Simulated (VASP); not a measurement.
# ScCr (P1) in VASP: single point with r2SCAN

Aim: the single point of ScCr with r2SCAN.

Everything below comes from runs of VASP 6.6.1. Logs are shortened: lines on timing, memory, paths and dates and some standing lists are left out, and cuts for length are marked.

## (1) The cell of the first run

The typed cell holds 2 atoms: a = 3.680 Å, b = 3.762 Å, c = 3.615 Å, α = 57.67°, β = 56.98°, γ = 56.74°.

## (2) Single point, r2SCAN

Contents of POSCAR:

```
ScCr
1.0
    0.1263430000      2.5680080000      2.6330060000
    2.6288830000      0.0686260000      2.6907230000
    2.5561540000      2.5529960000      0.1413550000
Cr Sc
1 1
Direct
    0.5023450000      0.5075680000      0.5004110000
    0.9601030000      0.9672950000      0.0467560000
```

Contents of INCAR.step1:

```
PREC = Accurate
ENCUT = 550
ISMEAR = -1
SIGMA = 0.1
LREAL = False
LASPH = True
NELM = 120
NBANDS = 18
GGA = PE
ALGO = Normal
EDIFF = 1E-5
LWAVE = True
LCHARG = False
GGA_COMPAT = False
```

Contents of INCAR.step2:

```
PREC = Accurate
ENCUT = 550
EDIFF = 1E-6
ISMEAR = -1
SIGMA = 0.1
LREAL = False
LASPH = True
NELM = 120
ALGO = Normal
ISIF = 2
LWAVE = False
LCHARG = False
METAGGA = R2SCAN
LMIXTAU = True
NBANDS = 18
ISTART = 1
GGA_COMPAT = False
```

Contents of KPOINTS:

```
Automatic mesh
0
Gamma
  6 6 6
  0 0.5 0.5
```

Potentials or basis: VASP PAW PBE potentials, release 64 (Cr_pv, Sc_sv).

The run is started by

```sh
> cat potpaw_PBE.64/Cr_pv/POTCAR potpaw_PBE.64/Sc_sv/POTCAR > POTCAR
> cp INCAR.step1 INCAR
> mpirun -np 1 vasp_std > vasp.out
> cp INCAR.step2 INCAR
> mpirun -np 1 vasp_std > vasp.out
```

OUTCAR:

```text
PREC = Accurate
   ENCUT = 550
   EDIFF = 1E-6
   ISMEAR = -1
   LREAL = False
   LASPH = True
   NELM = 120
   ISIF = 2
   METAGGA = R2SCAN
   ISTART = 1

 ion  position               nearest neighbor table
   1  0.502  0.508  0.500-   2 2.38   2 2.53   2 2.54   2 2.54   2 2.54   2 2.81
   2  0.960  0.967  0.047-   1 2.38   1 2.53   1 2.54   1 2.54   1 2.54   1 2.81

  Warning from LATTYP: Got some problem with cell dimensions!
  Tried to take original basis but could not verify dimensions!
  LATTYP: Found a triclinic cell.
 ALAT       =     3.4803062454
 B/A-ratio  =     1.0163946269
 C/A-ratio  =     1.0388395138
 COS(alpha) =     0.0018862664
 COS(beta)  =     0.4625645014
 COS(gamma) =     0.4852859208

  Lattice vectors:

 A1 = (  -2.4298110000,   0.0150120000,   2.4916510000)
 A2 = (  -2.5025400000,   2.4993820000,  -0.0577170000)
 A3 = (  -2.5561540000,  -2.5529960000,  -0.1413550000)

Analysis of symmetry for initial positions (statically):
=====================================================================
 Subroutine PRICEL returns:
 Original cell was already a primitive cell.

 Routine SETGRP: Setting up the symmetry group for a
 triclinic supercell.

 Subroutine GETGRP returns: Found  1 space group operations
 (whereof  1 operations were pure point group operations)
 out of a pool of  2 trial point group operations.

The static configuration has the point symmetry C_1 .

Analysis of symmetry for dynamics (positions and initial velocities):
=====================================================================
 Subroutine PRICEL returns:
 Original cell was already a primitive cell.

 Routine SETGRP: Setting up the symmetry group for a
 triclinic supercell.

 Subroutine GETGRP returns: Found  1 space group operations
 (whereof  1 operations were pure point group operations)
 out of a pool of  2 trial point group operations.

The dynamic configuration has the point symmetry C_1 .

 Subroutine INISYM returns: Found  1 space group operations
 (whereof  1 operations are pure point group operations),
 and found     1 'primitive' translations

----------------------------------------------------------------------------------------

                                     Primitive cell

  volume of cell :      33.0512

  direct lattice vectors                    reciprocal lattice vectors
     0.126343000  2.568008000  2.633006000    -0.207548064  0.196855313  0.197757326
     2.628883000  0.068626000  2.690723000     0.192400293 -0.203094519  0.188848761
     2.556154000  2.552996000  0.141355000     0.203596648  0.199143103 -0.203996532

  length of vectors
     3.680128834  3.762409550  3.615479648     0.347758786  0.337533867  0.350320075

  position of ions in fractional coordinates (direct lattice)
     0.502345000  0.507568000  0.500411000
     0.960103000  0.967295000  0.046756000

  ion indices of the primitive-cell ions
   primitive index   ion index
                 1           1
                 2           2

----------------------------------------------------------------------------------------

 KPOINTS: Automatic mesh

Automatic generation of k-mesh.
 Grid dimensions read from file:
 generate k-points for:    6    6    6

 Generating k-lattice:

  Cartesian coordinates                     Fractional coordinates (reciprocal lattice)
    -0.034591344  0.032809219  0.032959554     0.166666667  0.000000000  0.000000000
     0.032066716 -0.033849087  0.031474793     0.000000000  0.166666667 -0.000000000
     0.033932775  0.033190517 -0.033999422    -0.000000000 -0.000000000  0.166666667

  Length of vectors
     0.057959798  0.056255644  0.058386679

  Shift w.r.t. Gamma in fractional coordinates (k-lattice)
     0.000000000  0.500000000  0.500000000

 Subroutine IBZKPT returns following result:
 ===========================================

 Found    108 irreducible k-points:

 Following reciprocal coordinates:
            Coordinates               Weight
 -0.000000  0.083333  0.083333      2.000000
  0.166667  0.083333  0.083333      2.000000
  0.333333  0.083333  0.083333      2.000000
  0.500000  0.083333  0.083333      2.000000
 -0.333333  0.083333  0.083333      2.000000
 -0.166667  0.083333  0.083333      2.000000
[... 16 lines left out ...]
 -0.333333 -0.416667  0.083333      2.000000
 -0.166667 -0.416667  0.083333      2.000000
 [... further k-points ...]
   k-points           NKPTS =    108   k-points in BZ     NKDIM =    108   number of bands    NBANDS=     18
   number of dos      NEDOS =    301   number of ions     NIONS =      2
   total plane-waves  NPLWV =  23520
   dimension x,y,z NGX =    28 NGY =   30 NGZ =   28
   dimension x,y,z NGXF=    56 NGYF=   60 NGZF=   56
   ions per type =               1   1
   NGX,Y,Z   is equivalent  to a cutoff of  12.65, 13.26, 12.87 a.u.
   NGXF,Y,Z  is equivalent  to a cutoff of  25.30, 26.51, 25.75 a.u.
 SYSTEM =  unknown system
   PREC   = accura    normal or accurate (medium, high low for compatibility)
   ISTART =      1    job   : 0-new  1-cont  2-samecut
   ICHARG =      0    charge: 1-file 2-atom 10-const
   ISPIN  =      1    spin polarized calculation?
   LNONCOLLINEAR =      F non collinear calculations
   LSORBIT =      F    spin-orbit coupling
   LASPH  =      T    aspherical Exc in radial PAW
   ENCUT  =  550.0 eV  40.42 Ry    6.36 a.u.   7.04  7.19  6.91*2*pi/ulx,y,z
   NELM   =    120;   NELMIN=  2; NELMDL=  0     # of ELM steps
   EDIFF  = 0.1E-05   stopping-criterion for ELM
   LREAL  =      F    real-space projection
   EDIFFG = 0.1E-04   stopping-criterion for IOM
   NSW    =      0    number of steps for IOM
   IBRION =     -1    ionic relax: 0-MD 1-quasi-New 2-CG
   NFREE  =      0    steps in history (QN), initial steepest desc. (CG)
   ISIF   =      2    stress and relaxation
   ISYM   =      2    0-nonsym 1-usesym 2-fastsym
   POTIM  = 0.5000    time-step for ionic-motion
   TEBEG  =    0.0;   TEEND  =   0.0 temperature during run
   PSTRESS=    0.0 pullay stress
   NELECT =      23.0000    total number of electrons
   NUPDOWN=      -1.0000    fix difference up-down
   EMIN   =  10.00;   EMAX   =-10.00  energy-range for DOS
   EFERMI =   0.00;   METHOD = LEGACY
   ISMEAR =    -1;   SIGMA  =   0.10  broadening in eV -4-tet -1-fermi 0-gaus
   EFERMI_NEDOS =   21; number of points for ismear=-14 and -15
   IALGO  =     38    algorithm
   IMIX   =      4    mixing-type and parameters
     AMIX     =   0.40;   BMIX     =  1.00
     AMIX_MAG =   1.60;   BMIX_MAG =  1.00
  volume/ion in A,a.u.               =      16.53       111.52
  Fermi-wavevector in a.u.,A,eV,Ry     =   1.450736  2.741494 28.635317  2.104636
  Thomas-Fermi vector in A             =   2.568314
   LORBIT       =      0    0 simple, 1 ext, 2 COOP (PROOUT), +10 PAW based schemes
   METAGGA = R2SCAN    functional components
   LHFCALC =     F    Hartree Fock is set to
   AEXX    =    0.0000 exact exchange contribution
   IVDW    =     0    specifies the selected vdW correction
   LEPSILON=     F    determine dielectric tensor
   LRPA    =     F    only Hartree local field effects (RPA)
 non-spin polarized calculation
  energy-cutoff  :      550.00
  volume of cell :       33.05
 maximum number of plane-waves:       984
   NGX = 15   NGY = 15   NGZ = 13

 number of electron      23.0000000 magnetization

 Free energy of the ion-electron system (eV)
  ---------------------------------------------------
  ext. energy  EPLUGINS =         0.00000000
  ---------------------------------------------------
  free energy    TOTEN  =       -23.29283936 eV

  energy without entropy =      -23.18859737  energy(sigma->0) =      -23.24071837

 E-fermi :   6.3964     XC(G=0): -12.4497

 val. band max:        6.3823015072   @ k =   0.5000   0.2500   0.2500
 cond. band min:       6.4063256589   @ k =   0.1667   0.2500   0.4167
 fundamental gap:      0.0240241517
 Fermi energy:         6.3963517858

 k-point     1 :      -0.0000    0.0833    0.0833
  band No.  band energies     occupation
      1     -43.7976      2.00000
      2     -37.5194      2.00000
      3     -37.5050      2.00000
      4     -37.4753      2.00000
      5     -21.5290      2.00000
      6     -21.4850      2.00000
[... 10 lines left out ...]
     17      11.8806      0.00000
     18      12.2883      0.00000

 k-point     2 :       0.1667    0.0833    0.0833
  band No.  band energies     occupation
      1     -43.7976      2.00000
      2     -37.5193      2.00000
      3     -37.5035      2.00000
      4     -37.4771      2.00000
      5     -21.5478      2.00000
      6     -21.4940      2.00000
[... 10 lines left out ...]
     17      11.6183      0.00000
     18      12.1146      0.00000

 k-point     3 :       0.3333    0.0833    0.0833
  band No.  band energies     occupation
      1     -43.7930      2.00000
      2     -37.5232      2.00000
      3     -37.5047      2.00000
      4     -37.4793      2.00000
      5     -21.6180      2.00000
      6     -21.5373      2.00000
[... 10 lines left out ...]
     17      10.9431      0.00000
     18      11.2881      0.00000

 k-point     4 :       0.5000    0.0833    0.0833
  band No.  band energies     occupation
      1     -43.7883      2.00000
      2     -37.5272      2.00000
      3     -37.5071      2.00000
      4     -37.4803      2.00000
      5     -21.6942      2.00000
      6     -21.5666      2.00000
[... 10 lines left out ...]
     17      10.6602      0.00000
     18      10.8799      0.00000

 k-point     5 :      -0.3333    0.0833    0.0833
  band No.  band energies     occupation
      1     -43.7883      2.00000
      2     -37.5278      2.00000
      3     -37.5074      2.00000
      4     -37.4793      2.00000
      5     -21.6816      2.00000
      6     -21.5648      2.00000
[... 10 lines left out ...]
     17      10.7111      0.00000
     18      11.1656      0.00000

 k-point     6 :      -0.1667    0.0833    0.0833
  band No.  band energies     occupation
      1     -43.7930      2.00000
      2     -37.5241      2.00000
      3     -37.5064      2.00000
      4     -37.4765      2.00000
      5     -21.5817      2.00000
      6     -21.5422      2.00000
[... 10 lines left out ...]
     17      11.0821      0.00000
     18      11.7867      0.00000

 k-point     7 :       0.0000    0.2500    0.0833
  band No.  band energies     occupation
      1     -43.7958      2.00000
      2     -37.5220      2.00000
      3     -37.5075      2.00000
      4     -37.4729      2.00000
      5     -21.5839      2.00000
      6     -21.5261      2.00000
[... 10 lines left out ...]
     17      11.1400      0.00000
     18      11.7209      0.00000

 k-point     8 :       0.1667    0.2500    0.0833
  band No.  band energies     occupation
      1     -43.7967      2.00000
      2     -37.5201      2.00000
      3     -37.5081      2.00000
      4     -37.4742      2.00000
      5     -21.5832      2.00000
      6     -21.5029      2.00000
[... 10 lines left out ...]
     17      10.9705      0.00000
     18      12.0749      0.00000
[... 229 lines left out ...]
     17      10.4952      0.00000
     18      11.0810      0.00000

 k-point    20 :       0.1667   -0.4167    0.0833
  band No.  band energies     occupation
      1     -43.7904      2.00000
      2     -37.5277      2.00000
      3     -37.5124      2.00000
      4     -37.4731      2.00000
      5     -21.6877      2.00000
      6     -21.5657      2.00000
[... 10 lines left out ...]
     17      10.6440      0.00000
     18      10.9878      0.00000

 k-point    21 :       0.3333   -0.4167    0.0833
  band No.  band energies     occupation
      1     -43.7825      2.00000
      2     -37.5403      2.00000
      3     -37.5167      2.00000
      4     -37.4773      2.00000
      5     -21.6468      2.00000
      6     -21.5776      2.00000
[... 10 lines left out ...]
     17      10.8878      0.00000
     18      11.3597      0.00000

 k-point    22 :       0.5000   -0.4167    0.0833
  band No.  band energies     occupation
      1     -43.7765      2.00000
      2     -37.5484      2.00000
      3     -37.5176      2.00000
      4     -37.4841      2.00000
      5     -21.6661      2.00000
      6     -21.5463      2.00000
[... 10 lines left out ...]
     17      11.0606      0.00000
     18      11.2181      0.00000

 k-point    23 :      -0.3333   -0.4167    0.0833
  band No.  band energies     occupation
      1     -43.7782      2.00000
      2     -37.5454      2.00000
      3     -37.5137      2.00000
      4     -37.4861      2.00000
      5     -21.6673      2.00000
      6     -21.5435      2.00000
[... 10 lines left out ...]
     17      10.9633      0.00000
     18      11.7042      0.00000

 k-point    24 :      -0.1667   -0.4167    0.0833
  band No.  band energies     occupation
      1     -43.7860      2.00000
      2     -37.5336      2.00000
      3     -37.5092      2.00000
      4     -37.4814      2.00000
      5     -21.6592      2.00000
      6     -21.5631      2.00000
[... 10 lines left out ...]
     17      10.8119      0.00000
     18      11.3921      0.00000

 [... further k-points ...]

------------------------ aborting loop because EDIFF is reached ----------------------------------------

  FORCE on cell =-STRESS in cart. coord.  units (eV):
  Direction    XX          YY          ZZ          XY          YZ          ZX
  --------------------------------------------------------------------------------------
  -------------------------------------------------------------------------------------
  Total        1.8323391      2.0433583      1.8710289      0.2585324      0.5299509      1.1650894
  in kB       88.8238730     99.0531710     90.6993888     12.5325344     25.6897270     56.4784944
  external PRESSURE =      92.8588109 kB  Pullay stress =       0.0000000 kB

 VOLUME and BASIS-vectors are now :
 -----------------------------------------------------------------------------
  energy-cutoff  :      550.00
  volume of cell :       33.05
      direct lattice vectors                 reciprocal lattice vectors
     0.126343000  2.568008000  2.633006000    -0.207548064  0.196855313  0.197757326
     2.628883000  0.068626000  2.690723000     0.192400293 -0.203094519  0.188848761
     2.556154000  2.552996000  0.141355000     0.203596648  0.199143103 -0.203996532

 POSITION                                       TOTAL-FORCE (eV/Angst)
 -----------------------------------------------------------------------------------
      2.67693      2.60241      2.75914        -0.256708     -0.075173     -1.653894
      2.78372      2.65130      5.13729         0.256708      0.075173      1.653894
 -----------------------------------------------------------------------------------
    total drift:                               -0.000230     -0.000551     -0.000167

  FREE ENERGIE OF THE ION-ELECTRON SYSTEM (eV)
  ---------------------------------------------------
  free  energy   TOTEN  =       -23.2928393630 eV

  energy  without entropy=      -23.1885973691  energy(sigma->0) =      -23.24071837
```

Wall time 3.1 min (1 thread of Intel Xeon (Emerald Rapids), shared host); peak memory 0.23 GiB.

Results:

- Free energy: -23.2928 eV
- Pressure: 9.3 GPa
- Largest force: 1.675 eV/Å
- Band gap on the k mesh: zero (an odd number of electrons rules out a gap without spin polarisation)

Forces in eV/Å, atoms in the order of the input:
```
Cr  -0.257 -0.075 -1.654
Sc   0.257  0.075  1.654
```

Stress tensor (GPa, compression positive):
```
8.88 1.25 5.65
1.25 9.91 2.57
5.65 2.57 9.07
```

Levels at points of the mesh, in eV from the Fermi level:
```csv
k point,band 7,band 8,band 9,band 10,band 11,band 12,band 13,band 14,band 15,band 16
"(0.00, 0.08, 0.08)",-27.88,-5.93,-1.65,-1.53,-1.47,-1.06,-0.94,4.30,4.49,4.60
```

Caveat: the k points lie up to 0.37 Å⁻¹ apart, too coarse for converged energies and pressures of a metal; the PAW data sets were made with another functional, which shifts forces and pressure a little; the run has no spin polarisation.

The gap in the log of VASP goes by the Fermi energy; the results here count the filled bands.